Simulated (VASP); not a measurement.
The system is Mg5SiN2.

```
Mg Si N
1.0
     5.49890    0.00000    0.00000
    -2.74945    4.76218    0.00000
     0.00000    0.00000    5.13008
Mg Si N
5 1 2
Direct
  0.36392 0.00000 0.00000
  0.00000 0.36392 0.00000
  0.63608 0.63608 0.00000
  0.33333 0.66667 0.50000
  0.66667 0.33333 0.50000
  0.00000 0.00000 0.00000
  0.33333 0.66667 0.00000
  0.66667 0.33333 0.00000
```

The cell was generated, and may not be a known phase.

```yaml
Program: VASP 6.6.1
Task: relaxation of cell and atoms
Functional: PBE
Potentials_or_basis: VASP PAW PBE potentials, release 64 (Mg, Si, N)
Cutoff: 600 eV
k_mesh: 3 × 3 × 3
Occupations: gaussian, width 0.15 eV
Spin: no spin polarisation
```

At the start: pressure 38.3 GPa; volume 16.79 Å³/atom.

Task: Where does the relaxation end?

Result: Over 15 steps the energy falls by 1393.4 meV/atom and the volume is 20.53 Å³/atom (+22.2 %); space group P-62m (No. 189, to 0.1 Å) before and after.

The path:
| step | energy change (eV) | largest force (eV/Å) | pressure (GPa) | volume (Å³) |
| --- | --- | --- | --- | --- |
| 1 | 0.0000 | 3.8749 | 38.34 | 134.34 |
| 2 | -8.6716 | 0.1400 | -8.76 | 222.16 |
| 3 | -9.4044 | 0.4428 | -3.44 | 192.10 |
| 4 | -9.4144 | 0.3954 | -4.18 | 194.96 |
| 5 | -10.3236 | 0.0405 | -3.42 | 181.76 |
| 6 | -8.7259 | 1.0598 | 16.49 | 141.17 |
| 7 | -10.8069 | 0.1981 | -2.19 | 172.83 |
| 8 | -10.9687 | 0.6019 | 2.65 | 157.85 |
| 9 | -11.0440 | 0.4260 | 0.00 | 164.32 |
| 10 | -11.0504 | 0.4602 | 0.43 | 163.07 |
| 11 | -11.0502 | 0.4778 | 0.67 | 162.42 |
| 12 | -11.0880 | 0.4043 | 0.15 | 163.59 |
| 13 | -11.0993 | 0.3414 | -0.23 | 164.61 |
| 14 | -11.1361 | 0.1784 | -0.29 | 164.40 |
| 15 | -11.1468 | 0.0099 | -0.29 | 164.21 |

Final structure:
```cif
data_structure
_symmetry_space_group_name_H-M 'P 1'
_symmetry_Int_Tables_number 1
_cell_length_a 6.8067
_cell_length_b 6.8067
_cell_length_c 4.0926
_cell_angle_alpha 90.000
_cell_angle_beta 90.000
_cell_angle_gamma 120.000
_cell_volume 164.21
loop_
_atom_site_label
_atom_site_type_symbol
_atom_site_fract_x
_atom_site_fract_y
_atom_site_fract_z
_atom_site_occupancy
Mg1 Mg 0.38238 0.00000 0.00000 1
Mg2 Mg 0.00000 0.38238 0.00000 1
Mg3 Mg 0.61762 0.61762 0.00000 1
Mg4 Mg 0.33333 0.66667 0.50000 1
Mg5 Mg 0.66667 0.33333 0.50000 1
Si1 Si 0.00000 0.00000 0.00000 1
N1 N 0.33333 0.66667 0.00000 1
N2 N 0.66667 0.33333 0.00000 1
```

Caveat: the k points lie up to 0.51 Å⁻¹ apart in the final cell; the volume moved by over 15 % at a fixed basis, so the end points are rough.

Timing: the PBE cell relaxation behind this (8 atoms in its input) needed 5.5 min of wall time on one MPI rank of Intel Xeon (Emerald Rapids). Command: `mpirun -np 1 vasp_std > vasp.out`. The host was shared with other jobs, which can slow a run.
